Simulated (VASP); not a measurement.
# Br (I4_1/amd) in VASP: further runs, part 2 of 2

VASP 6.6.1. Earlier steps stand in the parts before.

### 4 Single point, PBE (13.63 Å³/atom)

Input file INCAR:

```
SYSTEM = Br
  PREC = Accurate
  ENCUT = 520
  EDIFF = 1E-6
  ISMEAR = -1
  SIGMA = 0.1
  LREAL = .False.
  LASPH = .True.
  NELM = 100
  ALGO = Normal
  ISIF = 2
  LWAVE = .False.
  LCHARG = .True.
  GGA = PE
  LELF = .True.
  LVHAR = .True.
  NBANDS = 14
```

Input file KPOINTS:

```
regular mesh
0
Gamma
  13 13 13
  0 0 0
```

Input file POSCAR:

```
Br
1.0
   -2.3669516636      2.3669516636      1.2162930682
    2.3669516636     -2.3669516636      1.2162930682
    2.3669516636      2.3669516636     -1.2162930682
Br
2
Direct
   -0.3750000000     -0.1250000000     -0.2500000000
    0.3750000000      0.1250000000      0.2500000000
```

On the command line:

```sh
$ cat potpaw_PBE.64/Br/POTCAR > POTCAR
$ mpirun -np 1 vasp_std > vasp.out
```

It took 34 s on 1 thread of Intel Xeon 8481C, shared host; peak memory 0.2 GiB.

Results (log left out):

- Free energy: 3.9892 eV
- Pressure: 126.2 GPa
- Band gap on the k mesh: zero (bands 7 and 8 overlap by 6.27 eV)

Levels at points of the mesh, in eV from the Fermi level:
| k point | band 4 | band 5 | band 6 | band 7 | band 8 | band 9 | band 10 | band 11 |
| --- | --- | --- | --- | --- | --- | --- | --- | --- |
| (0.00, 0.00, 0.00) | -9.54 | -0.15 | 0.39 | 0.39 | 2.23 | 2.43 | 7.36 | 8.69 |

Caveat: the cell stands under pressure.

### 5 Single point, PBE

This run uses another cell than the first one, of 15.85 Å³/atom.

Input file INCAR:

```
SYSTEM = Br
PREC = Accurate
ENCUT = 520
EDIFF = 1E-6
ISMEAR = -1
SIGMA = 0.1
LREAL = .False.
LASPH = .True.
NELM = 60
ALGO = Normal
ISIF = 2
LWAVE = .False.
LCHARG = .True.
GGA = PE
LELF = .True.
LVHAR = .True.
NBANDS = 14
```

KPOINTS is that of step 4.

Input file POSCAR:

```
Br
1.0
   -2.5304928862      2.5304928862      1.2373948871
    2.5304928862     -2.5304928862      1.2373948871
    2.5304928862      2.5304928862     -1.2373948871
Br
2
Direct
   -0.3750000000     -0.1250000000     -0.2500000000
    0.3750000000      0.1250000000      0.2500000000
```

Potentials or basis: VASP PAW PBE potentials, release 64 (Br).

On the command line:

```sh
$ cat potpaw_PBE.64/Br/POTCAR > POTCAR
$ mpirun -np 1 vasp_std > vasp.out
```

OUTCAR:

```text
SYSTEM = Br
   PREC = Accurate
   ENCUT = 520
   EDIFF = 1E-6
   ISMEAR = -1
   LREAL = .False.
   LASPH = .True.
   NELM = 60
   ISIF = 2
   GGA = PE

 ion  position               nearest neighbor table
   1  0.625  0.875  0.750-   2 2.61   2 2.61   2 2.61   2 2.61
   2  0.375  0.125  0.250-   1 2.61   1 2.61   1 2.61   1 2.61

  LATTYP: Found a body centered tetragonal cell.
 ALAT       =     5.0609857724
 C/A-ratio  =     0.4889936241

  Lattice vectors:

[... 593 lines left out ...]

 [... further k-points ...]

------------------------ aborting loop because EDIFF is reached ----------------------------------------

  FORCE on cell =-STRESS in cart. coord.  units (eV):
  Direction    XX          YY          ZZ          XY          YZ          ZX
  --------------------------------------------------------------------------------------
  -------------------------------------------------------------------------------------
  Total       14.7630351     14.7630351     14.7845450      0.0000000     -0.0000000      0.0000000
  in kB      746.2901072    746.2901072    747.3774609      0.0000000     -0.0000000      0.0000000
  external PRESSURE =     746.6525585 kB  Pullay stress =       0.0000000 kB

 VOLUME and BASIS-vectors are now :
 -----------------------------------------------------------------------------
  energy-cutoff  :      520.00
  volume of cell :       31.69
      direct lattice vectors                 reciprocal lattice vectors
    -2.530492886  2.530492886  1.237394887     0.000000000  0.197589965  0.404074726
     2.530492886 -2.530492886  1.237394887     0.197589965  0.000000000  0.404074726
     2.530492886  2.530492886 -1.237394887     0.197589965  0.197589965  0.000000000

 POSITION                                       TOTAL-FORCE (eV/Angst)
 -----------------------------------------------------------------------------------
      2.53049      1.26525      0.92805         0.000000     -0.000000      0.000000
     -0.00000      1.26525      0.30935        -0.000000      0.000000     -0.000000
 -----------------------------------------------------------------------------------
    total drift:                               -0.000000      0.000000     -0.000000

  FREE ENERGIE OF THE ION-ELECTRON SYSTEM (eV)
  ---------------------------------------------------
  free  energy   TOTEN  =         1.2849547668 eV

  energy  without entropy=        1.3268626983  energy(sigma->0) =        1.30590873
```

stdout:

```text
POSCAR found type information on POSCAR Br
 POSCAR found :  1 types and       2 ions
 scaLAPACK will be used
 LDA part: xc-table for (Slater+PW92), standard interpolation
 POSCAR, INCAR and KPOINTS ok, starting setup
 FFT: planning ... GRIDC
 FFT: planning ... GRID_SOFT
 FFT: planning ... GRID
 WAVECAR not read
 entering main loop
```

It took 35 s on 1 thread of Intel Xeon 8481C, shared host; peak memory 0.21 GiB.

What came out:

- Free energy: 1.2850 eV
- Pressure: 74.7 GPa
- Band gap on the k mesh: zero (bands 7 and 8 overlap by 5.56 eV)

Caveat: the cell stands under pressure.

### 6 Single point, PBE

This run uses another cell than the first one, of 18.38 Å³/atom.

Input file INCAR:

```
  PREC = Accurate
  ENCUT = 520
  EDIFF = 1E-6
  ISMEAR = -1
  SIGMA = 0.1
  LREAL = False
  LASPH = True
  NELM = 80
  ALGO = Normal
  ISIF = 2
  LWAVE = False
  LCHARG = False
  GGA = PE
  NBANDS = 14
```

Input file KPOINTS:

```
Automatic mesh
0
Gamma
  13 13 13
```

Input file POSCAR:

```
Br
1.0
   -2.4989950277      2.4989950277      1.4717897155
    2.4989950277     -2.4989950277      1.4717897155
    2.4989950277      2.4989950277     -1.4717897155
Br
2
Direct
   -0.3750000000     -0.1250000000     -0.2500000000
    0.3750000000      0.1250000000      0.2500000000
```

Potentials or basis: VASP PAW PBE potentials, release 64 (Br).

On the command line:

```sh
$ cat potpaw_PBE.64/Br/POTCAR > POTCAR
$ mpirun -np 1 vasp_std > vasp.out
```

Run time: 33 s. Hardware: 1 thread of Intel Xeon 8481C, shared host; peak memory 0.22 GiB.

It converged, with:

```
Free energy            : -0.3291 eV
Pressure               : 41.7 GPa
Band gap on the k mesh : zero (bands 7 and 8 overlap by 4.09 eV)
```

Stress tensor (GPa, compression positive):
```
41.69  0.00  0.00
 0.00 41.69  0.00
 0.00  0.00 41.85
```

Levels at points of the mesh, in eV from the Fermi level:
| k point | band 5 | band 6 | band 7 | band 8 | band 9 | band 10 |
| --- | --- | --- | --- | --- | --- | --- |
| (0.00, 0.00, 0.00) | -0.30 | -0.17 | 0.85 | 0.85 | 2.95 | 8.54 |

Caveat: the cell stands under pressure.

### 7 Summary

```tsv
cell	gap on the mesh (eV)	pressure (GPa)
a = 3.562 Å, angles 96.7, 96.7, 140.1°, 2 atoms	none	126.2
a = 3.787 Å, angles 96.1, 96.1, 141.9°, 2 atoms	none	74.7
a = 3.828 Å, angles 98.5, 98.5, 134.8°, 2 atoms	none	41.7
```

Alike in all rows: task single point; level PBE; potentials or basis VASP PAW PBE potentials, release 64 (Br); no spin polarisation; k mesh 13 × 13 × 13; cutoff (eV) 520; smearing fermi-dirac 0.1 eV.

Caveats: the cell stands under pressure.

Total energies depend on the potentials used, so only differences within one code and one set of settings carry meaning.
